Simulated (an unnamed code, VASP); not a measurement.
One calculation of AgOs9Ru2Pt3Au, two programs

```
Ru Ag Os Pt Au
1.0
    -3.91016    3.87595   -3.89706
     3.94502    3.92058    3.90684
     3.88749   -3.88572   -3.88417
Ru Ag Os Pt Au
2 1 9 3 1
Cartesian
  1.9605 0.0655 -1.9680
  2.0163 0.0324 -5.8238
  1.9777 5.8643 0.0130
  5.9166 1.9275 0.0046
  2.0020 1.9829 -3.8811
  0.0458 3.9704 -3.8445
  0.0268 2.0206 -1.8564
  1.8738 3.8686 -2.0004
  1.9500 1.9128 0.0068
  -0.0567 5.7687 -1.9400
  3.8283 -0.0074 -3.9292
  1.9588 3.8596 2.0411
  3.9108 -1.8975 -1.9642
  3.8871 1.9325 -1.9143
  -0.0184 0.0245 -0.0251
  3.9391 3.9147 0.0356
```

Alike in both runs: functional PBE; k mesh 3 × 3 × 3; occupations gaussian, width 0.1 eV; no spin polarisation.

The unnamed code relaxed the structure, and its values are those at the end. VASP's run is a single point on that final structure, the one shown.

```csv
,VASP,unnamed code
version,VASP 6.6.1,unnamed code
potentials or method,"VASP PAW PBE potentials, release 64 (Ru_pv, Ag, Os, Pt, Au)","scalar-relativistic, plane waves, PAW"
plane-wave cutoff (eV),520,420
valence electrons in the cell,152,268
```

VASP gave:

- gap on the k mesh at the Fermi level (eV): none
- pressure (GPa): -0.3
- rms of the force components (eV/Å): 0.010

Estimate the unnamed code's values.

gap on the k mesh at the Fermi level (eV): none; pressure (GPa): 0.0; rms of the force components (eV/Å): 0.008.

A gap of «none» marks a metal or a gap that the smearing closes. The functional is the same, so the differences come from potentials, cutoffs and numerics. VASP's potentials hold 152 valence electrons a cell and the unnamed code's 268, so a difference there can come from the potentials and not from the codes.

The k mesh is coarse, so the values compare programs but aren't converged. Spin-orbit coupling is off throughout.

Cost of the runs:

- unnamed code: 81 s of wall time on 4 threads of an Intel Xeon Platinum 8488C (Sapphire Rapids), started by `dft run input.yaml --threads 4 --pin off --max-ram 9216MiB --backend cpu --events-out ev --progress --plain --runs-dir out`.

Each run was timed once on a host shared with other jobs, which can slow it. The unnamed code's time covers its whole relaxation, of 7 steps. The unnamed code was a development build. These times show the scale of the cost.
